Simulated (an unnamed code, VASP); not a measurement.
# CsBr: VASP beside the unnamed code

POSCAR

```
CsBr
1.0
    0.0000000000      4.0504316579      4.0504316579
    4.0504316579      0.0000000000      4.0504316579
    4.0504316579      4.0504316579      0.0000000000
Cs Br
1 1
Direct
    0.0000000000      0.0000000000      0.0000000000
    0.2500000000      0.2500000000      0.2500000000
```

The input INCAR.step1:

```
PREC     = Accurate       # precision mode
ENCUT    = 550            # plane-wave cutoff, eV
ISMEAR   = 0              # smearing method
SIGMA    = 0.01           # smearing width, eV
LREAL    = False          # projectors in reciprocal space
LASPH    = True           # aspherical terms in the spheres
NELM     = 120            # most SCF steps
NBANDS   = 15             # bands
GGA      = PE             # functional
ALGO     = Normal         # electronic algorithm
EDIFF    = 1E-5           # SCF threshold, eV
LWAVE    = True           # write WAVECAR
LCHARG   = False          # write CHGCAR
GGA_COMPAT= False
```

Contents of INCAR.step2:

```
PREC     = Accurate       # precision mode
ENCUT    = 550            # plane-wave cutoff, eV
EDIFF    = 1E-6           # SCF threshold, eV
ISMEAR   = 0              # smearing method
SIGMA    = 0.01           # smearing width, eV
LREAL    = False          # projectors in reciprocal space
LASPH    = True           # aspherical terms in the spheres
NELM     = 120            # most SCF steps
ALGO     = Normal         # electronic algorithm
ISIF     = 2              # what is computed and relaxed
LWAVE    = False          # write WAVECAR
LCHARG   = True           # write CHGCAR
METAGGA  = R2SCAN         # meta-GGA
LMIXTAU  = True         
LELF     = True           # ELF
LVHAR    = True         
NBANDS   = 15             # bands
ISTART   = 1            
GGA_COMPAT= False
```

The input KPOINTS:

```
regular mesh
0
Gamma
  4 4 4
```

Input for the unnamed code:

```yaml
crystal:
  lattice:
    - [0.0, 4.0504316579, 4.0504316579]
    - [4.0504316579, 0.0, 4.0504316579]
    - [4.0504316579, 4.0504316579, 0.0]
  atoms:
    - { symbol: Cs, position: [0.0, 0.0, 0.0] }
    - { symbol: Br, position: [0.25, 0.25, 0.25] }
kpoints:
  mp_grid: { grid: [4, 4, 4] }
hamiltonian:
  xc: r2scan
scf:
  occupations: { method: fixed }
  n_extra_bands: 4
output:
  forces: true
  stress: true
  eigenvalues: true
```

Alike in both runs: task single point; functional r2SCAN; k mesh 4 × 4 × 4; no spin polarisation.

|  | VASP | unnamed code |
| --- | --- | --- |
| version | VASP 6.6.1 | unnamed code |
| potentials or method | VASP PAW PBE potentials, release 64 (Cs_sv, Br) | plane waves, PAW |
| plane-wave cutoff (eV) | 550 | 500 |
| occupations | gaussian, width 0.01 eV | fixed |
| valence electrons in the cell | 16 | 16 |

|  | VASP | unnamed code | unnamed code less VASP |
| --- | --- | --- | --- |
| gap on the k mesh at the Fermi level (eV) | 4.58 | 4.58 | +0.005 |
| pressure (GPa) | 0.2 | 0.2 | -0.02 |

VASP's potentials were made for PBE, not for r2SCAN.

Neither program's run includes spin-orbit coupling.

Time and hardware:

- unnamed code: 3.7 s of wall time on 2 threads of an Intel Xeon Platinum 8259CL (Skylake/Cascade Lake), started by `dft run input.yaml --threads 2 --pin off --max-ram 2764MiB --backend cpu --events-out ev --progress --plain --runs-dir out`.

Each run was timed once on a shared host, so it is rough. A run may also have computed things that aren't shown. The unnamed code was a development build. These times show the scale of the cost.
